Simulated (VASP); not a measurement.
The system is TaTe.

```
Ta Te
1.0
     3.61695    0.00000    0.00000
     0.00000    3.61695    0.00000
     0.00000    0.00000    3.61695
Ta Te
1 1
Direct
  0.00000 0.00000 0.00000
  0.50000 0.50000 0.50000
```

```yaml
Program: VASP 6.6.1
Task: relaxation of cell and atoms
Functional: BLYP
Dispersion: D3(BJ)
Potentials_or_basis: VASP PAW PBE potentials, release 64 (Ta_pv, Te)
Cutoff: 500 eV
k_mesh: 7 × 7 × 7
Occupations: fermi-dirac, width 0.05 eV
Spin: no spin polarisation
```

At the start: pressure -18.6 GPa; volume 23.66 Å³/atom.

Question: Where does the relaxation end?

Answer: Over 7 steps the energy falls by 300.6 meV/atom and the volume is 19.40 Å³/atom (-18.0 %); space group Pm-3m (No. 221, to 0.05 Å).

The path:
```
step  energy change (eV)  largest force (eV/Å)  pressure (GPa)  volume (Å³)
   1              0.0000                0.0000          -18.61        47.32
   2              0.5693                0.0000           58.54        30.88
   3             -0.5990                0.0000           -1.59        39.22
   4             -0.6009                0.0000           -0.47        38.92
   5             -0.6011                0.0000            0.13        38.77
   6             -0.6011                0.0000           -0.18        38.85
   7             -0.6011                0.0000            0.00        38.80
```

Final structure:
```yaml
crystal:
  lattice:
    - [3.38541, 0.00000, 0.00000]
    - [0.00000, 3.38541, 0.00000]
    - [0.00000, 0.00000, 3.38541]
  atoms:
    - { symbol: Ta, position: [0.00000, 0.00000, 0.00000] }
    - { symbol: Te, position: [0.50000, 0.50000, 0.50000] }
```

Caveat: the volume moved by over 15 % at a fixed basis, so the end points are rough; the PAW data sets were made with another functional, which shifts forces and pressure a little; pairwise dispersion overbinds metals, which lowers pressure and volume.

Time and hardware: the BLYP+D3(BJ) cell relaxation behind this (2 atoms in its input) took 91 s of wall time on one MPI rank of AMD EPYC 9R14 (Zen 4). The command was `mpirun -np 1 vasp_std > vasp.out`. The host was shared with other jobs, which can slow a run.
